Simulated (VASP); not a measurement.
# As (P6_3/mmc) in VASP: notebook

The runs below take As through relaxation of cell and atoms, single point, with LDA.

Program: VASP 6.6.1. These are calculated values, not measurements. Logs are shortened: lines on timing, memory, paths and dates and some standing lists are left out, and cuts for length are marked.

## (1) The cell of the first run

Symmetry: P6_3/mmc, No. 194, hexagonal system. The conventional cell has a = 2.754 Å, b = 2.754 Å, c = 4.462 Å, α = 90.00°, β = 90.00°, γ = 120.00°. Within 3.6 Å of As (site symmetry -6m2) lie 12 As at 2.74 to 2.75 Å.

This isn't the form of As at room conditions, which is rhombohedral.

## (2) Relaxation of cell and atoms, LDA, target pressure 31 GPa, at which the enthalpy is minimised

INCAR reads:

```
PREC = Accurate ; ENCUT = 500
EDIFF = 1E-7 ; ISMEAR = -1
SIGMA = 0.1 ; LREAL = F
LASPH = T ; NELM = 120
ALGO = Normal ; ISIF = 3
LWAVE = F ; LCHARG = F
GGA = CA ; IBRION = 2
NSW = 60 ; EDIFFG = -0.005
PSTRESS = 310.0 ; GGA_COMPAT = F
NELMIN = 4
```

KPOINTS reads:

```
Automatic mesh
0
Gamma
  16 16 9
```

POSCAR reads:

```
As
1.0
    2.7542299037      0.0000000000      0.0000000000
   -1.3771149519      2.3852330645      0.0000000000
    0.0000000000      0.0000000000      4.4618524440
As
2
Direct
    0.3333333333      0.6666666667      0.2500000000
    0.6666666667      0.3333333333      0.7500000000
```

Potentials or basis: VASP PAW LDA potentials, release 64 (As).

The run is started by

```bash
$ cat potpaw_LDA.64/As/POTCAR > POTCAR
$ mpirun -np 1 vasp_std > vasp.out
```

OUTCAR:

```text
PREC = Accurate
   ENCUT = 500
   EDIFF = 1E-7
   ISMEAR = -1
   LREAL = F
   LASPH = T
   NELM = 120
   ISIF = 3
   GGA = CA
   IBRION = 2
   NSW = 60
   EDIFFG = -0.005
   PSTRESS = 310.0
   NELMIN = 4

 ion  position               nearest neighbor table
   1  0.333  0.667  0.250-   2 2.74   2 2.74   2 2.74   2 2.74   2 2.74   2 2.74
   2  0.667  0.333  0.750-   1 2.74   1 2.74   1 2.74   1 2.74   1 2.74   1 2.74

  LATTYP: Found a hexagonal cell.
 ALAT       =     2.7542299037
 C/A-ratio  =     1.6200000000

  Lattice vectors:

 A1 = (   2.7542299037,   0.0000000000,   0.0000000000)
 A2 = (  -1.3771149519,   2.3852330645,   0.0000000000)
 A3 = (   0.0000000000,   0.0000000000,   4.4618524440)

Analysis of symmetry for initial positions (statically):
=====================================================================
 Subroutine PRICEL returns:
 Original cell was already a primitive cell.

 Routine SETGRP: Setting up the symmetry group for a
 hexagonal supercell.

 Subroutine GETGRP returns: Found 24 space group operations
 (whereof 12 operations were pure point group operations)
 out of a pool of 24 trial point group operations.

The static configuration has the point symmetry D_3d.
 The point group associated with its full space group is D_6h.

Analysis of symmetry for dynamics (positions and initial velocities):
=====================================================================
 Subroutine PRICEL returns:
 Original cell was already a primitive cell.

 Routine SETGRP: Setting up the symmetry group for a
 hexagonal supercell.

 Subroutine GETGRP returns: Found 24 space group operations
 (whereof 12 operations were pure point group operations)
 out of a pool of 24 trial point group operations.

The dynamic configuration has the point symmetry D_3d.
 The point group associated with its full space group is D_6h.

 Subroutine INISYM returns: Found 24 space group operations
 (whereof 12 operations are pure point group operations),
 and found     1 'primitive' translations

----------------------------------------------------------------------------------------

                                     Primitive cell

  volume of cell :      29.3121

  direct lattice vectors                    reciprocal lattice vectors
     2.754229904  0.000000000  0.000000000     0.363077897  0.209623121  0.000000000
    -1.377114952  2.385233064  0.000000000     0.000000000  0.419246243  0.000000000
     0.000000000  0.000000000  4.461852444     0.000000000  0.000000000  0.224122158

  length of vectors
     2.754229904  2.754229904  4.461852444     0.419246243  0.419246243  0.224122158

  position of ions in fractional coordinates (direct lattice)
     0.333333333  0.666666667  0.250000000
     0.666666667  0.333333333  0.750000000

[... 66 lines left out ...]
 SYSTEM =  unknown system
   PREC   = accura    normal or accurate (medium, high low for compatibility)
   ISTART =      0    job   : 0-new  1-cont  2-samecut
   ICHARG =      2    charge: 1-file 2-atom 10-const
   ISPIN  =      1    spin polarized calculation?
   LNONCOLLINEAR =      F non collinear calculations
   LSORBIT =      F    spin-orbit coupling
   LASPH  =      T    aspherical Exc in radial PAW
   ENCUT  =  500.0 eV  36.75 Ry    6.06 a.u.   5.02  5.02  8.13*2*pi/ulx,y,z
   NELM   =    120;   NELMIN=  4; NELMDL= -5     # of ELM steps
   EDIFF  = 0.1E-06   stopping-criterion for ELM
   LREAL  =      F    real-space projection
   EDIFFG = -.5E-02   stopping-criterion for IOM
   NSW    =     60    number of steps for IOM
   IBRION =      2    ionic relax: 0-MD 1-quasi-New 2-CG
   NFREE  =      1    steps in history (QN), initial steepest desc. (CG)
   ISIF   =      3    stress and relaxation
   ISYM   =      2    0-nonsym 1-usesym 2-fastsym
   POTIM  = 0.5000    time-step for ionic-motion
   TEBEG  =    0.0;   TEEND  =   0.0 temperature during run
   PSTRESS=  310.0 pullay stress
   NELECT =      10.0000    total number of electrons
   NUPDOWN=      -1.0000    fix difference up-down
   EMIN   =  10.00;   EMAX   =-10.00  energy-range for DOS
   EFERMI =   0.00;   METHOD = LEGACY
   ISMEAR =    -1;   SIGMA  =   0.10  broadening in eV -4-tet -1-fermi 0-gaus
   EFERMI_NEDOS =   21; number of points for ismear=-14 and -15
   IALGO  =     38    algorithm
   IMIX   =      4    mixing-type and parameters
     AMIX     =   0.40;   BMIX     =  1.00
     AMIX_MAG =   1.60;   BMIX_MAG =  1.00
  volume/ion in A,a.u.               =      14.66        98.90
  Fermi-wavevector in a.u.,A,eV,Ry     =   1.143912  2.161681 17.803707  1.308536
  Thomas-Fermi vector in A             =   2.280606
   LORBIT       =      0    0 simple, 1 ext, 2 COOP (PROOUT), +10 PAW based schemes
   GGA     = CA    functional components
   LHFCALC =     F    Hartree Fock is set to
   AEXX    =    0.0000 exact exchange contribution
   IVDW    =     0    specifies the selected vdW correction
   LEPSILON=     F    determine dielectric tensor
   LRPA    =     F    only Hartree local field effects (RPA)
 conjugate gradient relaxation of ions
 non-spin polarized calculation
  energy-cutoff  :      500.00
  volume of cell :       29.31
 maximum number of plane-waves:       766
 NGX is ok and might be reduce to    20

--------------------------------------- Ionic step        1  -------------------------------------------

 number of electron      10.0000000 magnetization

 number of electron       9.9999998 magnetization

 Free energy of the ion-electron system (eV)
  ---------------------------------------------------
  ext. energy  EPLUGINS =         0.00000000
  ---------------------------------------------------
  free energy    TOTEN  =        -9.30821307 eV

  energy without entropy =       -9.27354514  energy(sigma->0) =       -9.29087910

 E-fermi :  10.0190     XC(G=0): -12.0463

 val. band max:       10.0018846813   @ k =   0.2500  -0.0000   0.3333
 cond. band min:      10.0350761300   @ k =   0.3125   0.2500   0.0000
 fundamental gap:      0.0331914488
 Fermi energy:        10.0189556213

 k-point     1 :       0.0000    0.0000    0.0000
  band No.  band energies     occupation
      1      -7.8576      2.00000
      2      -1.5180      2.00000
      3       1.1344      2.00000
      4      15.2796      0.00000
      5      15.2796      0.00000
      6      17.5633      0.00000
      7      17.5633      0.00000
      8      18.2998      0.00000
      9      21.1011      0.00000
[... 503 lines left out ...]
--------------------------------------- Ionic step        7  -------------------------------------------

 number of electron       9.9999999 magnetization

 Free energy of the ion-electron system (eV)
  ---------------------------------------------------
  ext. energy  EPLUGINS =         0.00000000
  ---------------------------------------------------
  free energy    TOTEN  =        -9.34629688 eV

  energy without entropy =       -9.31743659  energy(sigma->0) =       -9.33186674

 E-fermi :   9.9301     XC(G=0): -12.0238

 val. band max:        9.9243794494   @ k =   0.3125   0.0000   0.1111
 cond. band min:       9.9410879147   @ k =   0.5000  -0.0000   0.1111
 fundamental gap:      0.0167084654
 Fermi energy:         9.9300831870

 k-point     1 :       0.0000    0.0000    0.0000
  band No.  band energies     occupation
      1      -7.8787      2.00000
      2      -1.0562      2.00000
      3       1.2342      2.00000
      4      14.6099      0.00000
      5      14.6099      0.00000
      6      17.0582      0.00000
      7      17.0582      0.00000
      8      18.8504      0.00000
      9      20.3147      0.00000
[... 309 lines left out ...]
  energy  without entropy=       -9.3174365931  energy(sigma->0) =       -9.33186674

  enthalpy is  TOTEN    =        -3.6479371241 eV   P V=        5.6983597551

 reached required accuracy - stopping structural energy minimisation
```

It took 78 s on 1 thread of Intel Xeon 8481C, shared host; peak memory 0.16 GiB.

What came out:

```
Free energy                                                : -9.3463 eV
Relaxed volume                                             : 14.73 Å³/atom
Relaxed cell                                               : a = 2.791 Å, b = 2.791 Å, c = 4.366 Å, α = 90.00°, β = 90.00°, γ = 120.00°
Space group after relaxing (to 0.1 Å)                      : P6_3/mmc (No. 194)
Energy change on relaxing (the run minimises the enthalpy) : -19.0 meV/atom
Ionic steps                                                : 7
Pressure after relaxing                                    : 31.0 GPa
Band gap on the k mesh                                     : zero (bands 5 and 6 overlap by 10.22 eV)
```

The path:
| step | energy change (eV) | largest force (eV/Å) | pressure (GPa) | volume (Å³) |
| --- | --- | --- | --- | --- |
| 1 | 0.0000 | 0.0000 | 32.02 | 29.31 |
| 2 | -0.0835 | 0.0000 | 29.12 | 29.71 |
| 3 | -0.0907 | 0.0000 | 28.87 | 29.74 |
| 4 | -0.0654 | 0.0000 | 29.94 | 29.59 |
| 5 | -0.0564 | 0.0000 | 30.29 | 29.55 |
| 6 | -0.0556 | 0.0000 | 30.33 | 29.54 |
| 7 | -0.0381 | 0.0000 | 30.98 | 29.45 |

Final structure:
```yaml
crystal:
  lattice:
    - [2.79105, 0.00000, 0.00000]
    - [-1.39552, 2.41712, 0.00000]
    - [0.00000, 0.00000, 4.36550]
  atoms:
    - { symbol: As, position: [0.33333, 0.66667, 0.25000] }
    - { symbol: As, position: [0.66667, 0.33333, 0.75000] }
```

Caveat: the cell is relaxed towards a set pressure, so the run minimises the enthalpy, not the energy.

## (3) Single point, LDA

INCAR reads:

```
PREC = Accurate ; ENCUT = 500
EDIFF = 1E-6 ; ISMEAR = -1
SIGMA = 0.1 ; LREAL = F
LASPH = T ; NELM = 120
ALGO = Normal ; ISIF = 2
LWAVE = F ; LCHARG = F
GGA = CA ; NBANDS = 12
GGA_COMPAT = F
```

KPOINTS is that of step 2.

POSCAR reads:

```
As
1.0
    2.7869899261      0.0000000000      0.0000000000
   -1.3934949631      2.4136040760      0.0000000000
    0.0000000000      0.0000000000      4.3576205430
As
2
Direct
    0.3333333333      0.6666666667      0.2500000000
    0.6666666667      0.3333333333      0.7500000000
```

Potentials or basis: VASP PAW LDA potentials, release 64 (As).

The run is started by

```bash
$ cat potpaw_LDA.64/As/POTCAR > POTCAR
$ mpirun -np 1 vasp_std > vasp.out
```

OUTCAR:

```text
PREC = Accurate
   ENCUT = 500
   EDIFF = 1E-6
   ISMEAR = -1
   LREAL = F
   LASPH = T
   NELM = 120
   ISIF = 2
   GGA = CA

 ion  position               nearest neighbor table
   1  0.333  0.667  0.250-   2 2.71   2 2.71   2 2.71   2 2.71   2 2.71   2 2.71
   2  0.667  0.333  0.750-   1 2.71   1 2.71   1 2.71   1 2.71   1 2.71   1 2.71

  LATTYP: Found a hexagonal cell.
 ALAT       =     2.7869899261
 C/A-ratio  =     1.5635580531

  Lattice vectors:

 A1 = (   2.7869899261,   0.0000000000,   0.0000000000)
 A2 = (  -1.3934949631,   2.4136040760,   0.0000000000)
 A3 = (   0.0000000000,   0.0000000000,   4.3576205430)

Analysis of symmetry for initial positions (statically):
=====================================================================
 Subroutine PRICEL returns:
 Original cell was already a primitive cell.

 Routine SETGRP: Setting up the symmetry group for a
 hexagonal supercell.

 Subroutine GETGRP returns: Found 24 space group operations
 (whereof 12 operations were pure point group operations)
 out of a pool of 24 trial point group operations.

The static configuration has the point symmetry D_3d.
[... 174 lines left out ...]
      4      14.6995      0.00000
      5      14.6995      0.00000
      6      17.1604      0.00000
      7      17.1604      0.00000
      8      18.9811      0.00000
      9      20.4105      0.00000
     10      22.4694      0.00000
     11      23.4121      0.00000
     12      23.4121      0.00000
[... 331 lines left out ...]
 k-point    24 :       0.2500    0.1875    0.0000
  band No.  band energies     occupation
      1      -4.2581      2.00000
      2       1.6230      2.00000
      3       4.7764      2.00000
      4       4.8569      2.00000
      5       6.2700      2.00000
      6      10.7420      0.00118
      7      12.1850      0.00000
      8      12.4618      0.00000
      9      16.8161      0.00000
     10      20.9642      0.00000
     11      23.7931      0.00000
     12      25.9449      0.00000

 [... further k-points ...]

------------------------ aborting loop because EDIFF is reached ----------------------------------------

  FORCE on cell =-STRESS in cart. coord.  units (eV):
  Direction    XX          YY          ZZ          XY          YZ          ZX
  --------------------------------------------------------------------------------------
  -------------------------------------------------------------------------------------
  Total        5.8517465      5.8517465      5.8635500     -0.0000000      0.0000000      0.0000000
  in kB      319.8491825    319.8491825    320.4943491     -0.0000000      0.0000000      0.0000000
  external PRESSURE =     320.0642380 kB  Pullay stress =       0.0000000 kB

 VOLUME and BASIS-vectors are now :
 -----------------------------------------------------------------------------
  energy-cutoff  :      500.00
  volume of cell :       29.31
      direct lattice vectors                 reciprocal lattice vectors
     2.786989926  0.000000000  0.000000000     0.358810052  0.207159080  0.000000000
    -1.393494963  2.413604076  0.000000000     0.000000000  0.414318160  0.000000000
     0.000000000  0.000000000  4.357620543     0.000000000  0.000000000  0.229483038

 POSITION                                       TOTAL-FORCE (eV/Angst)
 -----------------------------------------------------------------------------------
     -0.00000      1.60907      1.08941         0.000000     -0.000000      0.000000
      1.39349      0.80453      3.26822        -0.000000      0.000000      0.000000
 -----------------------------------------------------------------------------------
    total drift:                               -0.000000      0.000000     -0.000000

  FREE ENERGIE OF THE ION-ELECTRON SYSTEM (eV)
  ---------------------------------------------------
  free  energy   TOTEN  =        -9.3190757293 eV

  energy  without entropy=       -9.2902533391  energy(sigma->0) =       -9.30466453
```

OSZICAR:

```text
N       E                     dE             d eps       ncg     rms          rms(c)
DAV:   1     0.252015566169E+02    0.25202E+02   -0.44040E+03  3600   0.703E+02
DAV:   2    -0.812127443269E+01   -0.33323E+02   -0.31887E+02  4900   0.114E+02
DAV:   3    -0.934150162421E+01   -0.12202E+01   -0.12110E+01  4592   0.216E+01
DAV:   4    -0.934499114845E+01   -0.34895E-02   -0.34893E-02  4032   0.126E+00
DAV:   5    -0.934499369764E+01   -0.25492E-05   -0.25493E-05  4408   0.394E-02    0.481E+00
DAV:   6    -0.932839108080E+01    0.16603E-01   -0.11675E-03  4028   0.228E-01    0.284E+00
DAV:   7    -0.931906762317E+01    0.93235E-02   -0.25913E-03  3828   0.335E-01    0.525E-02
DAV:   8    -0.931907474482E+01   -0.71217E-05   -0.44133E-05  4448   0.544E-02    0.189E-02
DAV:   9    -0.931907572934E+01   -0.98452E-06   -0.55636E-07  2840   0.528E-03
   1 F= -.93190757E+01 E0= -.93046645E+01  d E =-.288224E-01
```

Run time: 25 s. Hardware: 1 thread of Intel Xeon 8481C, shared host; peak memory 0.15 GiB.

What came out:

| Quantity | Value |
| --- | --- |
| Free energy | -9.3191 eV |
| Pressure | 32.0 GPa |
| Band gap on the k mesh | zero (bands 5 and 6 overlap by 10.28 eV) |

Levels at points of the mesh, in eV from the Fermi level:
| k point | band 3 | band 4 | band 5 | band 6 | band 7 | band 8 |
| --- | --- | --- | --- | --- | --- | --- |
| (0.00, 0.00, 0.00) | -8.74 | 4.70 | 4.70 | 7.16 | 7.16 | 8.98 |
| (0.50, 0.00, 0.00) | -5.06 | -3.81 | -3.60 | -0.81 | 0.12 | 4.96 |

Caveat: the cell stands under pressure.

The gap in the log of VASP goes by the Fermi energy; the results here count the filled bands.